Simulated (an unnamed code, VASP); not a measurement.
# GaSb in VASP and in the unnamed code

INCAR

```
SYSTEM = GaSb
PREC = Accurate
ENCUT = 520
EDIFF = 1E-6
ISMEAR = 0
SIGMA = 0.15
LREAL = .FALSE.
LASPH = .TRUE.
NELM = 60
ALGO = Normal
ISIF = 2
LWAVE = .FALSE.
LCHARG = .TRUE.
GGA = PE
LELF = .TRUE.
LVHAR = .TRUE.
NBANDS = 16
```

Contents of KPOINTS:

```
Automatic mesh
0
G
  14 14 14
  0 0 0
```

File POSCAR:

```
GaSb
1.0
    0.0000000000      3.2452479669      3.1596222051
    3.1596222051      0.0000000000      3.1596222051
    3.1596222051      3.2452479669      0.0000000000
Ga Sb
1 1
Direct
    0.0000000000      0.0000000000      0.0000000000
    0.7500000000      0.7500000000      0.7500000000
```

Input for the unnamed code:

```yaml
crystal:
  lattice:
    - [0.0, 3.2452479669, 3.1596222051]
    - [3.1596222051, 0.0, 3.1596222051]
    - [3.1596222051, 3.2452479669, 0.0]
  atoms:
    - { symbol: Ga, position: [0.0, 0.0, 0.0] }
    - { symbol: Sb, position: [0.75, 0.75, 0.75] }
basis:
  ecutwfc: 420
kpoints:
  mp_grid: { grid: [14, 14, 14] }
hamiltonian:
  xc: pbe
  pseudopotentials: { kind: paw, paw: { folder: soft_1 } }
scf:
  occupations: { method: gaussian, width: 0.15 }
output:
  forces: true
  stress: true
  eigenvalues: true
```

Alike in both runs: task single point; functional PBE; k mesh 14 × 14 × 14; occupations gaussian, width 0.15 eV; no spin polarisation.

|  | VASP | unnamed code |
| --- | --- | --- |
| version | VASP 6.6.1 | unnamed code |
| potentials or method | VASP PAW PBE potentials, release 64 (Ga_d, Sb) | scalar-relativistic, plane waves, PAW |
| plane-wave cutoff (eV) | 520 | 420 |
| valence electrons in the cell | 18 | 28 |

The unnamed code gave:

| Quantity | Value |
| --- | --- |
| gap on the k mesh at the Fermi level (eV) | none |
| pressure (GPa) | -2.9 |
| traceless stress, the component that is largest in VASP (GPa) | -0.73 |

Problem. What did VASP give for the same quantities?

Solution. gap on the k mesh at the Fermi level (eV): none; pressure (GPa): -2.8; traceless stress, the component that is largest in VASP (GPa): -0.72.

A gap of «none» marks a metal or a gap that the smearing closes. The functional is the same, so the differences come from potentials, cutoffs and numerics. VASP's potentials hold 18 valence electrons a cell and the unnamed code's 28, so a difference there can come from the potentials and not from the codes.

Spin-orbit coupling is off throughout.

How long it took:

- unnamed code: 13 s of wall time on 1 thread of an Intel Xeon 6975P-C (Granite Rapids), started by `dft run input.yaml --threads 1 --pin off --max-ram 2048MiB --backend cpu --events-out ev --progress --plain --runs-dir out`.

Each time is that of a single run on a host shared with other jobs, which can slow it. A time includes anything else that the run computed. The unnamed code was a development build. These times show the scale of the cost.
